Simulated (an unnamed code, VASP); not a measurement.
Two plane-wave programs on YLuN2

The input POSCAR:

```
YLuN2
1.0
    3.4427917217      0.0000000000      0.0000000000
    0.0000000000      3.4427917217      0.0000000000
    0.0000000000      0.0000000000      4.8665525915
Y N Lu
1 2 1
Direct
    0.0000000000      0.0000000000      0.0000000000
    0.0000000000      0.0000000000      0.5000000000
    0.5000000000      0.5000000000      0.0000000000
    0.5000000000      0.5000000000      0.5000000000
```

The input INCAR.step1:

```
PREC = Accurate
ENCUT = 520
ISMEAR = -1
SIGMA = 0.02
LREAL = F
LASPH = T
NELM = 80
NBANDS = 31
GGA = PE
ALGO = Normal
EDIFF = 1E-4
LWAVE = T
LCHARG = F
```

Contents of INCAR.step2:

```
PREC = Accurate
ENCUT = 520
EDIFF = 1E-6
ISMEAR = -1
SIGMA = 0.02
LREAL = F
LASPH = T
NELM = 80
ALGO = Normal
ISIF = 2
LWAVE = F
LCHARG = F
METAGGA = R2SCAN
LMIXTAU = T
NBANDS = 31
ISTART = 1
```

Contents of KPOINTS:

```
Automatic mesh
0
Gamma
  6 6 4
```

Input for the unnamed code:

```yaml
crystal:
  lattice:
    - [3.4427917217, 0.0, 0.0]
    - [0.0, 3.4427917217, 0.0]
    - [0.0, 0.0, 4.8665525915]
  atoms:
    - { symbol: "Y", position: [0.0, 0.0, 0.0] }
    - { symbol: "N", position: [0.0, 0.0, 0.5] }
    - { symbol: Lu, position: [0.5, 0.5, 0.5] }
    - { symbol: "N", position: [0.5, 0.5, 0.0] }
kpoints:
  mp_grid: { grid: [6, 6, 4] }
hamiltonian:
  xc: r2scan
scf:
  occupations: { method: fermi_dirac, width: 0.02 }
  n_extra_bands: 5
output:
  forces: true
  stress: true
  eigenvalues: true
```

Alike in both runs: task single point; functional r2SCAN; k mesh 6 × 6 × 4; occupations fermi-dirac, width 0.02 eV; no spin polarisation.

```csv
,VASP,unnamed code
version,VASP 6.6.1,unnamed code
potentials or method,"VASP PAW PBE potentials, release 64 (Y_sv, N, Lu)","plane waves, PAW"
plane-wave cutoff (eV),520,500
valence electrons in the cell,46,46
```

VASP gave:

- pressure (GPa): -4.3

Question: What did the unnamed code give for the same quantities?

Answer: Pressure (GPa): -5.0.

VASP's potentials were made for PBE, not for r2SCAN. With one functional, cell and mesh, what is left measures potentials, basis and numerics.

Neither program's run includes spin-orbit coupling.

Run times:

|  | unnamed code | VASP |
| --- | --- | --- |
| wall time | 4.6 s | not given |
| run on | 2 threads | 1 core |
| processor | Arm Neoverse V1 | AMD EPYC 7R43 (Zen 3) |
| launch command | `dft run input.yaml --threads 2 --pin off --max-ram 2764MiB --backend cpu --events-out ev --progress --plain --runs-dir out` | `mpirun -np 1 vasp_std > vasp.out` |

Each time is that of a single run on a shared host, so it is rough. A time includes anything else that the run computed. The unnamed code was a development build.
